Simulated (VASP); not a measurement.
# MgC2 (P4_2/mnm) in VASP: further runs

Runs on MgC2. Level: PBE. Tasks: single point, relaxation of cell and atoms.

Everything below comes from runs of VASP 6.6.1. Logs are shortened: lines on timing, memory, paths and dates and some standing lists are left out, and cuts for length are marked.

**1. The cell of the first run**

It takes space group P4_2/mnm (No. 136, tetragonal). The conventional cell has a = 3.947 Å, b = 3.947 Å, c = 4.988 Å, α = 90.00°, β = 90.00°, γ = 90.00°. Within 2.9 Å of Mg (site symmetry mmm) lie 10 C at 2.16 to 2.86 Å. C (site symmetry m2m) has 1 C at 1.25 Å within 1.7 Å.

**2. Single point, PBE**

INCAR reads:

```
ALGO = Normal
EDIFF = 1E-6
ENCUT = 600
GGA = PE
GGA_COMPAT = F
ISIF = 2
ISMEAR = 0
LASPH = T
LCHARG = F
LREAL = F
LWAVE = F
NBANDS = 19
NELM = 120
PREC = Accurate
SIGMA = 0.01
```

KPOINTS reads:

```
k-points
0
Gamma
  4 4 5
```

POSCAR reads:

```
MgC2
1.0
    3.9469225363      0.0000000000      0.0000000000
    0.0000000000      3.9469225363      0.0000000000
    0.0000000000      0.0000000000      4.9879006444
Mg C
2 4
Direct
    0.0000000000      0.0000000000      0.0000000000
    0.5000000000      0.5000000000      0.5000000000
    0.3876957668      0.3876957668      0.0000000000
    0.1123042332      0.8876957668      0.5000000000
    0.6123042332      0.6123042332      0.0000000000
    0.8876957668      0.1123042332      0.5000000000
```

Potentials or basis: VASP PAW PBE potentials, release 64 (Mg, C).

Started as:

```
$ cat potpaw_PBE.64/Mg/POTCAR potpaw_PBE.64/C/POTCAR > POTCAR
$ mpirun -np 1 vasp_std > vasp.out
```

OUTCAR:

```text
EDIFF = 1E-6
   ENCUT = 600
   GGA = PE
   ISIF = 2
   ISMEAR = 0
   LASPH = T
   LREAL = F
   NELM = 120
   PREC = Accurate

 ion  position               nearest neighbor table
   1  0.000  0.000  0.000-   3 2.16   5 2.16   4 2.57   6 2.57   4 2.57   6 2.57   5 2.86   5 2.86
                             3 2.86   3 2.86
   2  0.500  0.500  0.500-   4 2.16   6 2.16   5 2.57   3 2.57   3 2.57   5 2.57   4 2.86   6 2.86
                             4 2.86   6 2.86
   3  0.388  0.388  0.000-   5 1.25   1 2.16   2 2.57   2 2.57   1 2.86   1 2.86
   4  0.112  0.888  0.500-   6 1.25   2 2.16   1 2.57   1 2.57   2 2.86   2 2.86
   5  0.612  0.612  0.000-   3 1.25   1 2.16   2 2.57   2 2.57   1 2.86   1 2.86
   6  0.888  0.112  0.500-   4 1.25   2 2.16   1 2.57   1 2.57   2 2.86   2 2.86

  LATTYP: Found a simple tetragonal cell.
 ALAT       =     3.9469225363
 C/A-ratio  =     1.2637442459

  Lattice vectors:

 A1 = (   3.9469225363,   0.0000000000,   0.0000000000)
 A2 = (   0.0000000000,   3.9469225363,   0.0000000000)
 A3 = (   0.0000000000,   0.0000000000,   4.9879006444)

Analysis of symmetry for initial positions (statically):
=====================================================================
 Subroutine PRICEL returns:
 Original cell was already a primitive cell.

 Routine SETGRP: Setting up the symmetry group for a
 simple tetragonal supercell.

 Subroutine GETGRP returns: Found 16 space group operations
 (whereof  8 operations were pure point group operations)
 out of a pool of 16 trial point group operations.

The static configuration has the point symmetry D_2h.
 The point group associated with its full space group is D_4h.

Analysis of symmetry for dynamics (positions and initial velocities):
=====================================================================
 Subroutine PRICEL returns:
 Original cell was already a primitive cell.

 Routine SETGRP: Setting up the symmetry group for a
 simple tetragonal supercell.

 Subroutine GETGRP returns: Found 16 space group operations
 (whereof  8 operations were pure point group operations)
 out of a pool of 16 trial point group operations.

The dynamic configuration has the point symmetry D_2h.
 The point group associated with its full space group is D_4h.

 Subroutine INISYM returns: Found 16 space group operations
 (whereof  8 operations are pure point group operations),
 and found     1 'primitive' translations

----------------------------------------------------------------------------------------

                                     Primitive cell

  volume of cell :      77.7025

  direct lattice vectors                    reciprocal lattice vectors
     3.946922536  0.000000000  0.000000000     0.253361952  0.000000000  0.000000000
     0.000000000  3.946922536  0.000000000     0.000000000  0.253361952  0.000000000
     0.000000000  0.000000000  4.987900644     0.000000000  0.000000000  0.200485148

  length of vectors
     3.946922536  3.946922536  4.987900644     0.253361952  0.253361952  0.200485148

  position of ions in fractional coordinates (direct lattice)
     0.000000000  0.000000000  0.000000000
     0.500000000  0.500000000  0.500000000
     0.387695767  0.387695767  0.000000000
     0.112304233  0.887695767  0.500000000
     0.612304233  0.612304233  0.000000000
     0.887695767  0.112304233  0.500000000

  ion indices of the primitive-cell ions
   primitive index   ion index
                 1           1
                 2           2
                 3           3
                 4           4
                 5           5
                 6           6

----------------------------------------------------------------------------------------

 KPOINTS: k-points

Automatic generation of k-mesh.
 Grid dimensions read from file:
 generate k-points for:    4    4    5

 Generating k-lattice:

  Cartesian coordinates                     Fractional coordinates (reciprocal lattice)
     0.063340488  0.000000000  0.000000000     0.250000000  0.000000000  0.000000000
     0.000000000  0.063340488  0.000000000     0.000000000  0.250000000  0.000000000
     0.000000000  0.000000000  0.040097030     0.000000000  0.000000000  0.200000000

  Length of vectors
     0.063340488  0.063340488  0.040097030

  Shift w.r.t. Gamma in fractional coordinates (k-lattice)
     0.000000000  0.000000000  0.000000000

 Subroutine IBZKPT returns following result:
 ===========================================

 Found     18 irreducible k-points:

 Following reciprocal coordinates:
            Coordinates               Weight
  0.000000  0.000000  0.000000      1.000000
  0.250000  0.000000  0.000000      4.000000
  0.500000  0.000000  0.000000      2.000000
  0.250000  0.250000  0.000000      4.000000
  0.500000  0.250000  0.000000      4.000000
  0.500000  0.500000  0.000000      1.000000
[... 10 lines left out ...]
  0.500000  0.250000  0.400000      8.000000
  0.500000  0.500000  0.400000      2.000000
   k-points           NKPTS =     18   k-points in BZ     NKDIM =     18   number of bands    NBANDS=     19
   number of dos      NEDOS =    301   number of ions     NIONS =      6
   total plane-waves  NPLWV =  40960
   dimension x,y,z NGX =    32 NGY =   32 NGZ =   40
   dimension x,y,z NGXF=    64 NGYF=   64 NGZF=   80
   ions per type =               2   4
   NGX,Y,Z   is equivalent  to a cutoff of  13.48, 13.48, 13.33 a.u.
   NGXF,Y,Z  is equivalent  to a cutoff of  26.96, 26.96, 26.66 a.u.
 SYSTEM =  unknown system
   PREC   = accura    normal or accurate (medium, high low for compatibility)
   ISTART =      0    job   : 0-new  1-cont  2-samecut
   ICHARG =      2    charge: 1-file 2-atom 10-const
   ISPIN  =      1    spin polarized calculation?
   LNONCOLLINEAR =      F non collinear calculations
   LSORBIT =      F    spin-orbit coupling
   LASPH  =      T    aspherical Exc in radial PAW
   ENCUT  =  600.0 eV  44.10 Ry    6.64 a.u.   7.88  7.88  9.96*2*pi/ulx,y,z
   NELM   =    120;   NELMIN=  2; NELMDL= -5     # of ELM steps
   EDIFF  = 0.1E-05   stopping-criterion for ELM
   LREAL  =      F    real-space projection
   EDIFFG = 0.1E-04   stopping-criterion for IOM
   NSW    =      0    number of steps for IOM
   IBRION =     -1    ionic relax: 0-MD 1-quasi-New 2-CG
   NFREE  =      0    steps in history (QN), initial steepest desc. (CG)
   ISIF   =      2    stress and relaxation
   ISYM   =      2    0-nonsym 1-usesym 2-fastsym
   POTIM  = 0.5000    time-step for ionic-motion
   TEBEG  =    0.0;   TEEND  =   0.0 temperature during run
   PSTRESS=    0.0 pullay stress
   NELECT =      20.0000    total number of electrons
   NUPDOWN=      -1.0000    fix difference up-down
   EMIN   =  10.00;   EMAX   =-10.00  energy-range for DOS
   EFERMI =   0.00;   METHOD = LEGACY
   ISMEAR =     0;   SIGMA  =   0.01  broadening in eV -4-tet -1-fermi 0-gaus
   EFERMI_NEDOS =   21; number of points for ismear=-14 and -15
   IALGO  =     38    algorithm
   IMIX   =      4    mixing-type and parameters
     AMIX     =   0.40;   BMIX     =  1.00
     AMIX_MAG =   1.60;   BMIX_MAG =  1.00
  volume/ion in A,a.u.               =      12.95        87.39
  Fermi-wavevector in a.u.,A,eV,Ry     =   1.041373  1.967910 14.754956  1.084459
  Thomas-Fermi vector in A             =   2.175991
   LORBIT       =      0    0 simple, 1 ext, 2 COOP (PROOUT), +10 PAW based schemes
   GGA     = PE    functional components
   LHFCALC =     F    Hartree Fock is set to
   AEXX    =    0.0000 exact exchange contribution
   IVDW    =     0    specifies the selected vdW correction
   LEPSILON=     F    determine dielectric tensor
   LRPA    =     F    only Hartree local field effects (RPA)
 non-spin polarized calculation
 Gauss-broadening in eV      SIGMA  =   0.01
  energy-cutoff  :      600.00
  volume of cell :       77.70
 maximum number of plane-waves:      2636
 NGX is ok and might be reduce to    32

 number of electron      20.0000001 magnetization

 Free energy of the ion-electron system (eV)
  ---------------------------------------------------
  ext. energy  EPLUGINS =         0.00000000
  ---------------------------------------------------
  free energy    TOTEN  =       -37.38514539 eV

  energy without entropy =      -37.38514539  energy(sigma->0) =      -37.38514539

 E-fermi :   1.1408     XC(G=0):  -9.5132

 val. band max:        1.0540104157   @ k =   0.5000   0.5000   0.4000
 cond. band min:       3.7014641779   @ k =   0.0000   0.0000   0.0000
 fundamental gap:      2.6474537622
 Fermi energy:         1.1407657207

 k-point     1 :       0.0000    0.0000    0.0000
  band No.  band energies     occupation
      1     -11.7887      2.00000
      2     -10.9189      2.00000
      3      -2.3371      2.00000
      4      -1.9220      2.00000
      5      -1.9220      2.00000
      6      -1.8734      2.00000
[... 11 lines left out ...]
     18      12.0644      0.00000
     19      12.5889      0.00000

 k-point     2 :       0.2500    0.0000    0.0000
  band No.  band energies     occupation
      1     -11.5975      2.00000
      2     -10.9629      2.00000
      3      -2.7697      2.00000
      4      -2.7584      2.00000
      5      -1.9571      2.00000
      6      -1.2799      2.00000
[... 11 lines left out ...]
     18      11.2539      0.00000
     19      12.0567      0.00000

 k-point     3 :       0.5000    0.0000    0.0000
  band No.  band energies     occupation
      1     -11.2045      2.00000
      2     -11.2045      2.00000
      3      -3.3122      2.00000
      4      -3.3122      2.00000
      5      -0.9500      2.00000
      6      -0.9500      2.00000
[... 302 lines left out ...]
      1     -11.0955      2.00000
      2     -11.0955      2.00000
      3      -3.4956      2.00000
      4      -3.4956      2.00000
      5      -1.6116      2.00000
      6      -1.6116      2.00000
[... 11 lines left out ...]
     18      11.2997      0.00000
     19      12.9472      0.00000

 k-point    18 :       0.5000    0.5000    0.4000
  band No.  band energies     occupation
      1     -11.0226      2.00000
      2     -11.0226      2.00000
      3      -3.3164      2.00000
      4      -3.3164      2.00000
      5      -1.4645      2.00000
      6      -1.4645      2.00000
[... 11 lines left out ...]
     18      11.7054      0.00000
     19      11.7673      0.00000

------------------------ aborting loop because EDIFF is reached ----------------------------------------

  FORCE on cell =-STRESS in cart. coord.  units (eV):
  Direction    XX          YY          ZZ          XY          YZ          ZX
  --------------------------------------------------------------------------------------
  -------------------------------------------------------------------------------------
  Total       -0.0439603     -0.0439603     -0.1562342      0.0000000      0.0000000      0.0000000
  in kB       -0.9064333     -0.9064333     -3.2214526      0.0000000      0.0000000      0.0000000
  external PRESSURE =      -1.6781064 kB  Pullay stress =       0.0000000 kB

 VOLUME and BASIS-vectors are now :
 -----------------------------------------------------------------------------
  energy-cutoff  :      600.00
  volume of cell :       77.70
      direct lattice vectors                 reciprocal lattice vectors
     3.946922536  0.000000000  0.000000000     0.253361952  0.000000000  0.000000000
     0.000000000  3.946922536  0.000000000     0.000000000  0.253361952  0.000000000
     0.000000000  0.000000000  4.987900644     0.000000000  0.000000000  0.200485148

 POSITION                                       TOTAL-FORCE (eV/Angst)
 -----------------------------------------------------------------------------------
      0.00000      0.00000      0.00000         0.000000      0.000000     -0.000000
      1.97346      1.97346      2.49395         0.000000      0.000000     -0.000000
      1.53021      1.53021      0.00000        -0.089373     -0.089373      0.000000
      0.44326      3.50367      2.49395         0.089373     -0.089373      0.000000
      2.41672      2.41672      0.00000         0.089373      0.089373     -0.000000
      3.50367      0.44326      2.49395        -0.089373      0.089373     -0.000000
 -----------------------------------------------------------------------------------
    total drift:                                0.000000     -0.000000      0.000000

  FREE ENERGIE OF THE ION-ELECTRON SYSTEM (eV)
  ---------------------------------------------------
  free  energy   TOTEN  =       -37.3851453918 eV

  energy  without entropy=      -37.3851453918  energy(sigma->0) =      -37.38514539
```

Run time: 41 s. Hardware: 1 thread of Intel Xeon 8481C, shared host; peak memory 0.2 GiB.

What came out:

| Item | Value |
| --- | --- |
| Free energy | -37.3851 eV |
| Pressure | -0.2 GPa |
| Largest force | 0.126 eV/Å |
| Band gap on the k mesh | 2.65 eV (least direct gap 2.97 eV) |

Forces on the atoms (eV/Å):
```
Mg   0.000  0.000  0.000
Mg   0.000  0.000  0.000
C   -0.089 -0.089  0.000
C    0.089 -0.089  0.000
C    0.089  0.089  0.000
C   -0.089  0.089  0.000
```

Stress tensor (GPa, compression positive):
```
-0.09  0.00  0.00
 0.00 -0.09  0.00
 0.00  0.00 -0.32
```

A k mesh can miss the band edges.

[end of part 1 of 2]
